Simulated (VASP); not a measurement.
# Ga4BAs3 (R3m) in VASP: further runs

Runs on Ga4BAs3. Level: PBE. Tasks: relaxation of shape and atoms at fixed volume.

Everything below comes from runs of VASP 6.6.1. Logs are shortened: lines on timing, memory, paths and dates and some standing lists are left out, and cuts for length are marked.

## 1. The cell of the first run

It takes space group R3m (No. 160, trigonal). The conventional cell has a = 7.416 Å, b = 7.416 Å, c = 9.933 Å, α = 90.00°, β = 90.00°, γ = 120.00°. Within 3.2 Å of Ga (site symmetry m) lie 3 As at 2.43 to 2.45 Å and 1 Ga at 2.50 Å. Within 2.8 Å of Ga (site symmetry 3m) lie 1 B at 2.09 Å and 3 Ga at 2.50 Å. B (site symmetry 3m) has 3 As at 2.08 Å and 1 Ga at 2.09 Å within 2.7 Å. As (site symmetry m) has 1 B at 2.08 Å and 3 Ga at 2.43 to 2.45 Å within 2.7 Å.

## 2. Relaxation of shape and atoms at fixed volume, PBE (19.71 Å³/atom)

Input file INCAR:

```
SYSTEM = Ga4BAs3
PREC = Accurate
ENCUT = 500
EDIFF = 1E-7
ISMEAR = 0
SIGMA = 0.1
LREAL = .False.
LASPH = .True.
NELM = 120
ALGO = Normal
ISIF = 4
LWAVE = .False.
LCHARG = .False.
GGA = PE
IBRION = 2
NSW = 50
EDIFFG = -0.01
GGA_COMPAT = .False.
NELMIN = 4
```

Input file KPOINTS:

```
regular mesh
0
Gamma
  6 6 6
  0 0 0
```

Input file POSCAR:

```
Ga4BAs3
1.0
    3.7080315962      2.1408330402      3.3109302545
   -3.7080315962      2.1408330402      3.3109302545
    0.0000000000     -4.2816660804      3.3109302545
Ga B As
4 1 3
Direct
    0.2544464104      0.7813873439      0.2544464104
    0.9498110096      0.9498110096      0.9498110096
    0.7813873439      0.2544464104      0.2544464104
    0.2544464104      0.2544464104      0.7813873439
    0.7398073889      0.7398073889      0.7398073889
    0.5201788199      0.5201788199      0.9797437969
    0.5201788199      0.9797437969      0.5201788199
    0.9797437969      0.5201788199      0.5201788199
```

Potentials or basis: VASP PAW PBE potentials, release 64 (Ga_d, B, As).

The run is started by

```
$ cat potpaw_PBE.64/Ga_d/POTCAR potpaw_PBE.64/B/POTCAR potpaw_PBE.64/As/POTCAR > POTCAR
$ mpirun -np 1 vasp_std > vasp.out
```

OUTCAR:

```text
SYSTEM = Ga4BAs3
   PREC = Accurate
   ENCUT = 500
   EDIFF = 1E-7
   ISMEAR = 0
   LREAL = .False.
   LASPH = .True.
   NELM = 120
   ISIF = 4
   GGA = PE
   IBRION = 2
   NSW = 50
   EDIFFG = -0.01
   NELMIN = 4

 ion  position               nearest neighbor table
   1  0.254  0.781  0.254-   7 2.43   8 2.45   6 2.45   2 2.50
   2  0.950  0.950  0.950-   5 2.09   4 2.50   1 2.50   3 2.50
   3  0.781  0.254  0.254-   8 2.43   7 2.45   6 2.45   2 2.50
   4  0.254  0.254  0.781-   6 2.43   7 2.45   8 2.45   2 2.50
   5  0.740  0.740  0.740-   6 2.08   7 2.08   8 2.08   2 2.09
   6  0.520  0.520  0.980-   5 2.08   4 2.43   1 2.45   3 2.45
   7  0.520  0.980  0.520-   5 2.08   1 2.43   3 2.45   4 2.45
   8  0.980  0.520  0.520-   5 2.08   3 2.43   1 2.45   4 2.45

  LATTYP: Found a trigonal (rhomboedric) cell.
 ALAT       =     5.4124785057
 COS(alpha) =     0.0613050563

  Lattice vectors:

 A1 = (   3.7080315962,   2.1408330402,   3.3109302545)
 A2 = (  -3.7080315962,   2.1408330402,   3.3109302545)
 A3 = (   0.0000000000,  -4.2816660804,   3.3109302545)

Analysis of symmetry for initial positions (statically):
=====================================================================
 Subroutine PRICEL returns:
 Original cell was already a primitive cell.

 Routine SETGRP: Setting up the symmetry group for a
 trigonal (rhombohedral) supercell.

 Subroutine GETGRP returns: Found  6 space group operations
 (whereof  6 operations were pure point group operations)
 out of a pool of 12 trial point group operations.

The static configuration has the point symmetry C_3v.

Analysis of symmetry for dynamics (positions and initial velocities):
=====================================================================
 Subroutine PRICEL returns:
 Original cell was already a primitive cell.

 Routine SETGRP: Setting up the symmetry group for a
 trigonal (rhombohedral) supercell.

 Subroutine GETGRP returns: Found  6 space group operations
 (whereof  6 operations were pure point group operations)
 out of a pool of 12 trial point group operations.

The dynamic configuration has the point symmetry C_3v.

 Subroutine INISYM returns: Found  6 space group operations
 (whereof  6 operations are pure point group operations),
 and found     1 'primitive' translations

----------------------------------------------------------------------------------------

                                     Primitive cell

  volume of cell :     157.6985

  direct lattice vectors                    reciprocal lattice vectors
     3.708031596  2.140833040  3.310930255     0.134842432  0.077851315  0.100676640
    -3.708031596  2.140833040  3.310930255    -0.134842432  0.077851315  0.100676640
     0.000000000 -4.281666080  3.310930255     0.000000000 -0.155702629  0.100676640

  length of vectors
     5.412478506  5.412478506  5.412478506     0.185416004  0.185416004  0.185416004

  position of ions in fractional coordinates (direct lattice)
     0.254446410  0.781387344  0.254446410
     0.949811010  0.949811010  0.949811010
     0.781387344  0.254446410  0.254446410
     0.254446410  0.254446410  0.781387344
     0.739807389  0.739807389  0.739807389
     0.520178820  0.520178820  0.979743797
     0.520178820  0.979743797  0.520178820
     0.979743797  0.520178820  0.520178820

  ion indices of the primitive-cell ions
   primitive index   ion index
                 1           1
                 2           2
                 3           3
                 4           4
                 5           5
                 6           6
                 7           7
                 8           8

----------------------------------------------------------------------------------------

 KPOINTS: regular mesh

Automatic generation of k-mesh.
 Grid dimensions read from file:
 generate k-points for:    6    6    6

 Generating k-lattice:

  Cartesian coordinates                     Fractional coordinates (reciprocal lattice)
     0.022473739  0.012975219  0.016779440     0.166666667  0.000000000  0.000000000
    -0.022473739  0.012975219  0.016779440     0.000000000  0.166666667  0.000000000
     0.000000000 -0.025950438  0.016779440     0.000000000  0.000000000  0.166666667

  Length of vectors
     0.030902667  0.030902667  0.030902667

  Shift w.r.t. Gamma in fractional coordinates (k-lattice)
     0.000000000  0.000000000  0.000000000

 Subroutine IBZKPT returns following result:
 ===========================================

 Found     32 irreducible k-points:

 Following reciprocal coordinates:
            Coordinates               Weight
  0.000000  0.000000  0.000000      1.000000
  0.166667  0.000000 -0.000000      6.000000
  0.333333  0.000000 -0.000000      6.000000
  0.500000  0.000000  0.000000      3.000000
  0.166667  0.166667 -0.000000      6.000000
  0.333333  0.166667 -0.000000     12.000000
[... 16 lines left out ...]
  0.500000  0.500000  0.166667      6.000000
 -0.333333  0.500000  0.166667     12.000000
 [... further k-points ...]
   k-points           NKPTS =     32   k-points in BZ     NKDIM =     32   number of bands    NBANDS=     42
   number of dos      NEDOS =    301   number of ions     NIONS =      8
   total plane-waves  NPLWV =  64000
   dimension x,y,z NGX =    40 NGY =   40 NGZ =   40
   dimension x,y,z NGXF=    80 NGYF=   80 NGZF=   80
   ions per type =               4   1   3
   NGX,Y,Z   is equivalent  to a cutoff of  12.29, 12.29, 12.29 a.u.
   NGXF,Y,Z  is equivalent  to a cutoff of  24.57, 24.57, 24.57 a.u.
 SYSTEM =  Ga4BAs3
   PREC   = accura    normal or accurate (medium, high low for compatibility)
   ISTART =      0    job   : 0-new  1-cont  2-samecut
   ICHARG =      2    charge: 1-file 2-atom 10-const
   ISPIN  =      1    spin polarized calculation?
   LNONCOLLINEAR =      F non collinear calculations
   LSORBIT =      F    spin-orbit coupling
   LASPH  =      T    aspherical Exc in radial PAW
   ENCUT  =  500.0 eV  36.75 Ry    6.06 a.u.   9.87  9.87  9.87*2*pi/ulx,y,z
   NELM   =    120;   NELMIN=  4; NELMDL= -5     # of ELM steps
   EDIFF  = 0.1E-06   stopping-criterion for ELM
   LREAL  =      F    real-space projection
   EDIFFG = -.1E-01   stopping-criterion for IOM
   NSW    =     50    number of steps for IOM
   IBRION =      2    ionic relax: 0-MD 1-quasi-New 2-CG
   NFREE  =      1    steps in history (QN), initial steepest desc. (CG)
   ISIF   =      4    stress and relaxation
   ISYM   =      2    0-nonsym 1-usesym 2-fastsym
   POTIM  = 0.5000    time-step for ionic-motion
   TEBEG  =    0.0;   TEEND  =   0.0 temperature during run
   PSTRESS=    0.0 pullay stress
   NELECT =      70.0000    total number of electrons
   NUPDOWN=      -1.0000    fix difference up-down
   EMIN   =  10.00;   EMAX   =-10.00  energy-range for DOS
   EFERMI =   0.00;   METHOD = LEGACY
   ISMEAR =     0;   SIGMA  =   0.10  broadening in eV -4-tet -1-fermi 0-gaus
   EFERMI_NEDOS =   21; number of points for ismear=-14 and -15
   IALGO  =     38    algorithm
   IMIX   =      4    mixing-type and parameters
     AMIX     =   0.40;   BMIX     =  1.00
     AMIX_MAG =   1.60;   BMIX_MAG =  1.00
  volume/ion in A,a.u.               =      19.71       133.03
  Fermi-wavevector in a.u.,A,eV,Ry     =   1.248816  2.359919 21.218838  1.559541
  Thomas-Fermi vector in A             =   2.382885
   LORBIT       =      0    0 simple, 1 ext, 2 COOP (PROOUT), +10 PAW based schemes
   GGA     = PE    functional components
   LHFCALC =     F    Hartree Fock is set to
   AEXX    =    0.0000 exact exchange contribution
   IVDW    =     0    specifies the selected vdW correction
   LEPSILON=     F    determine dielectric tensor
   LRPA    =     F    only Hartree local field effects (RPA)
 conjugate gradient relaxation of ions
 non-spin polarized calculation
 Gauss-broadening in eV      SIGMA  =   0.10
  energy-cutoff  :      500.00
  volume of cell :      157.70
 maximum number of plane-waves:      4032
   NGX = 19   NGY = 19   NGZ = 19

--------------------------------------- Ionic step        1  -------------------------------------------

 number of electron      69.9999980 magnetization

 Free energy of the ion-electron system (eV)
  ---------------------------------------------------
  ext. energy  EPLUGINS =         0.00000000
  ---------------------------------------------------
  free energy    TOTEN  =       -32.38105953 eV

  energy without entropy =      -32.37230567  energy(sigma->0) =      -32.37668260

------------------------ aborting loop because EDIFF is reached ----------------------------------------

  FORCE on cell =-STRESS in cart. coord.  units (eV):
  Direction    XX          YY          ZZ          XY          YZ          ZX
  --------------------------------------------------------------------------------------
  -------------------------------------------------------------------------------------
  Total        4.3807527      4.3807527      4.7668606      0.0000000     -0.0000000      0.0000000
  in kB       44.5073580     44.5073580     48.4301183      0.0000000     -0.0000000      0.0000000
  external PRESSURE =      45.8149447 kB  Pullay stress =       0.0000000 kB
[... 107 lines left out ...]
  FREE ENERGIE OF THE ION-ELECTRON SYSTEM (eV)
  ---------------------------------------------------
  free  energy   TOTEN  =       -32.3832651597 eV

  energy  without entropy=      -32.3744585858  energy(sigma->0) =      -32.37886187

[... ionic steps 4 to 10 ...]

--------------------------------------- Ionic step       11  -------------------------------------------

 number of electron      70.0000017 magnetization

------------------------ aborting loop because EDIFF is reached ----------------------------------------

  FORCE on cell =-STRESS in cart. coord.  units (eV):
  Direction    XX          YY          ZZ          XY          YZ          ZX
  --------------------------------------------------------------------------------------
  -------------------------------------------------------------------------------------
  Total        4.2065303      4.2065303      4.2454517      0.0000000      0.0000000      0.0000000
  in kB       42.7373012     42.7373012     43.1327331      0.0000000      0.0000000      0.0000000
  external PRESSURE =      42.8691118 kB  Pullay stress =       0.0000000 kB
[... 69 lines left out ...]
  energy  without entropy=      -32.3773781375  energy(sigma->0) =      -32.38175428

--------------------------------------- Ionic step       13  -------------------------------------------

 number of electron      70.0000021 magnetization

 Free energy of the ion-electron system (eV)
  ---------------------------------------------------
  ext. energy  EPLUGINS =         0.00000000
  ---------------------------------------------------
  free energy    TOTEN  =       -32.38616404 eV

  energy without entropy =      -32.37740163  energy(sigma->0) =      -32.38178284

 E-fermi :   4.8697     XC(G=0): -10.0354

 val. band max:        4.8564009422   @ k =   0.3333   0.3333   0.1667
 cond. band min:       4.9041826640   @ k =  -0.3333   0.3333   0.1667
 fundamental gap:      0.0477817219
 Fermi energy:         4.8697381799

 k-point     1 :       0.0000    0.0000    0.0000
  band No.  band energies     occupation
      1     -10.4495      2.00000
      2     -10.4495      2.00000
      3     -10.4025      2.00000
      4     -10.4025      2.00000
      5     -10.3845      2.00000
      6     -10.3262      2.00000
[... 1069 lines left out ...]
     41       8.5993      0.00000
     42       8.9264      0.00000

 [... further k-points ...]

------------------------ aborting loop because EDIFF is reached ----------------------------------------

  FORCE on cell =-STRESS in cart. coord.  units (eV):
  Direction    XX          YY          ZZ          XY          YZ          ZX
  --------------------------------------------------------------------------------------
  -------------------------------------------------------------------------------------
  Total        4.2014958      4.2014958      4.2134500      0.0000000      0.0000000     -0.0000000
  in kB       42.6861527     42.6861527     42.8076040      0.0000000      0.0000000     -0.0000000
  external PRESSURE =      42.7266365 kB  Pullay stress =       0.0000000 kB
[... 23 lines left out ...]
  FREE ENERGIE OF THE ION-ELECTRON SYSTEM (eV)
  ---------------------------------------------------
  free  energy   TOTEN  =       -32.3861640437 eV

  energy  without entropy=      -32.3774016296  energy(sigma->0) =      -32.38178284

 reached required accuracy - stopping structural energy minimisation
```

Run time: 27 min. Hardware: 1 thread of Oxide Virtual Turin-like, shared host; peak memory 0.32 GiB.

Results:

```yaml
Free_energy: -32.3862 eV
Energy_gained_by_relaxing: 0.6 meV/atom
Ionic_steps: 13
Pressure_after_relaxing: 4.3 GPa
Largest_force_after_relaxing: 0.007 eV/Å
Band_gap_on_the_k_mesh: zero (bands 35 and 36 overlap by 1.51 eV)
```

Forces on the atoms (eV/Å):
```
Ga  -0.004  0.003  0.002
Ga   0.000  0.000  0.000
Ga   0.004  0.003  0.002
Ga   0.000 -0.005  0.002
B    0.000  0.000  0.007
As   0.000  0.002 -0.005
As   0.002 -0.001 -0.005
As  -0.002 -0.001 -0.005
```

Step by step:
```csv
step,energy change (eV),largest force (eV/Å),pressure (GPa),volume (Å³)
1,0.0000,0.0806,4.58,157.70
2,-0.0017,0.0512,4.52,157.70
3,-0.0022,0.0670,4.45,157.70
4,-0.0028,0.0568,4.43,157.70
5,-0.0031,0.0778,4.40,157.70
6,-0.0036,0.0517,4.38,157.70
7,-0.0040,0.0433,4.35,157.70
8,-0.0044,0.0337,4.33,157.70
9,-0.0050,0.0138,4.31,157.70
10,-0.0047,0.0556,4.24,157.70
11,-0.0051,0.0192,4.29,157.70
12,-0.0051,0.0209,4.28,157.70
13,-0.0051,0.0071,4.27,157.70
```

Final structure:
```
Ga B As
1.0
     3.69893    2.13558    3.32724
    -3.69893    2.13558    3.32724
     0.00000   -4.27116    3.32724
Ga B As
4 1 3
Direct
  0.25351 0.78717 0.25351
  0.94692 0.94692 0.94692
  0.78717 0.25351 0.25351
  0.25351 0.25351 0.78717
  0.73757 0.73757 0.73757
  0.51923 0.51923 0.98285
  0.51923 0.98285 0.51923
  0.98285 0.51923 0.51923
```

## 3. Relaxation of shape and atoms at fixed volume, PBE (20.34 Å³/atom)

This run uses another cell than the first one, of 20.34 Å³/atom.

Input file INCAR:

```
PREC = Accurate
ENCUT = 500
EDIFF = 1E-7
ISMEAR = 0
SIGMA = 0.1
LREAL = False
LASPH = True
NELM = 120
ALGO = Normal
ISIF = 4
LWAVE = False
LCHARG = False
GGA = PE
IBRION = 2
NSW = 50
EDIFFG = -0.01
GGA_COMPAT = False
NELMIN = 4
```

Input file KPOINTS:

```
Automatic mesh
0
Gamma
  6 6 6
```

Input file POSCAR:

```
Ga4BAs3
1.0
    3.7539727295      2.1673571659      3.3334852551
   -3.7539727295      2.1673571659      3.3334852551
    0.0000000000     -4.3347143318      3.3334852551
Ga B As
4 1 3
Direct
    0.2549848191      0.7777535328      0.2549848191
    0.9514480142      0.9514480142      0.9514480142
    0.7777535328      0.2549848191      0.2549848191
    0.2549848191      0.2549848191      0.7777535328
    0.7409564200      0.7409564200      0.7409564200
    0.5210061455      0.5210061455      0.9778601037
    0.5210061455      0.9778601037      0.5210061455
    0.9778601037      0.5210061455      0.5210061455
```

Potentials or basis: VASP PAW PBE potentials, release 64 (Ga_d, B, As).

The run is started by

```
$ cat potpaw_PBE.64/Ga_d/POTCAR potpaw_PBE.64/B/POTCAR potpaw_PBE.64/As/POTCAR > POTCAR
$ mpirun -np 1 vasp_std > vasp.out
```

Wall time 22 min (1 thread of Oxide Virtual Turin-like, shared host); peak memory 0.32 GiB.

The run converged. Its results:

```yaml
Free_energy: -32.4853 eV
Energy_gained_by_relaxing: 0.4 meV/atom
Ionic_steps: 10
Pressure_after_relaxing: 2.1 GPa
Largest_force_after_relaxing: 0.010 eV/Å
Band_gap_on_the_k_mesh: zero (bands 35 and 36 overlap by 1.37 eV)
```

Forces in eV/Å, atoms in the order of the input:
```
Ga  -0.008  0.005  0.003
Ga   0.000  0.000  0.008
Ga   0.008  0.005  0.003
Ga   0.000 -0.010  0.003
B    0.000  0.000  0.004
As   0.000 -0.002 -0.007
As  -0.002  0.001 -0.007
As   0.002  0.001 -0.007
```

Step by step:
| step | energy change (eV) | largest force (eV/Å) | pressure (GPa) | volume (Å³) |
| --- | --- | --- | --- | --- |
| 1 | 0.0000 | 0.0847 | 2.29 | 162.73 |
| 2 | -0.0015 | 0.0401 | 2.23 | 162.73 |
| 3 | -0.0019 | 0.0412 | 2.18 | 162.73 |
| 4 | -0.0022 | 0.0368 | 2.16 | 162.73 |
| 5 | -0.0025 | 0.0406 | 2.13 | 162.73 |
| 6 | -0.0028 | 0.0289 | 2.12 | 162.73 |
| 7 | -0.0030 | 0.0430 | 2.11 | 162.73 |
| 8 | -0.0032 | 0.0243 | 2.10 | 162.73 |
| 9 | -0.0033 | 0.0113 | 2.09 | 162.73 |
| 10 | -0.0033 | 0.0099 | 2.09 | 162.73 |

Final structure:
```xyz
8
Lattice="3.7466 2.1631 3.3467 -3.7466 2.1631 3.3467 0.0000 -4.3262 3.3467" Properties=species:S:1:pos:R:3 pbc="T T T"
Ga   -1.9751    1.1403    4.3183
Ga    0.0000    0.0000    9.5341
Ga    1.9751    1.1403    4.3183
Ga    0.0000   -2.2807    4.3183
B     0.0000    0.0000    7.4276
As    0.0000   -1.9894    6.7612
As   -1.7229    0.9947    6.7612
As    1.7229    0.9947    6.7612
```

Levels at points of the mesh, in eV from the Fermi level:
| k point | band 33 | band 34 | band 35 | band 36 | band 37 | band 38 |
| --- | --- | --- | --- | --- | --- | --- |
| (0.00, 0.00, 0.00) | -2.23 | -0.18 | 0.54 | 0.54 | 0.96 | 1.02 |
| (0.50, 0.00, 0.00) | -2.14 | -1.77 | -1.18 | -0.02 | 1.44 | 1.69 |
| (0.50, 0.50, 0.00) | -1.81 | -1.62 | -0.88 | 0.60 | 1.98 | 2.41 |
| (0.50, 0.50, 0.50) | -1.18 | -1.15 | 0.55 | 0.55 | 0.85 | 1.22 |

The gap in the log of VASP goes by the Fermi energy; the results here count the filled bands.